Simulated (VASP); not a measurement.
A run of VASP 6.6.1 is set up as follows.

INCAR

```
PREC     = Accurate       # precision mode
ENCUT    = 600            # plane-wave cutoff, eV
EDIFF    = 1E-6           # SCF threshold, eV
ISMEAR   = 0              # smearing method
SIGMA    = 0.2            # smearing width, eV
LREAL    = F              # projectors in reciprocal space
LASPH    = T              # aspherical terms in the spheres
NELM     = 120            # most SCF steps
ALGO     = Normal         # electronic algorithm
ISIF     = 2              # what is computed and relaxed
LWAVE    = F              # write WAVECAR
LCHARG   = F              # write CHGCAR
GGA      = PE             # functional
NBANDS   = 22             # bands
GGA_COMPAT= F
```

The input KPOINTS:

```
Automatic mesh
0
Gamma
  5 5 7
```

POSCAR

```
Ta2F
1.0
    3.8354550951      0.0000000000      0.0000000000
    0.0000000000      3.8354550951      0.0000000000
    0.0000000000      0.0000000000      4.1152087350
Ta F
2 1
Direct
    0.5000000000      0.5000000000      0.5000000000
    0.0000000000      0.0000000000      0.5000000000
    0.0000000000      0.0000000000      0.0000000000
```

Potentials or basis: VASP PAW PBE potentials, release 64 (Ta_pv, F).

Command:

```sh
$ cat potpaw_PBE.64/Ta_pv/POTCAR potpaw_PBE.64/F/POTCAR > POTCAR
$ mpirun -np 1 vasp_std > vasp.out
```

Q: Predict the band gap on the k mesh.

A: Zero (an odd number of electrons rules out a gap without spin polarisation).

Q: Estimate the pressure.

A: 0.0 GPa.

Caveat: spin-orbit coupling is left out, which moves the levels of the heavy elements.

Cost: the PBE single point behind this (3 atoms in its input) took 20 s of wall time on one MPI rank of Intel Xeon 8481C. The host was shared with other jobs, which can slow a run.
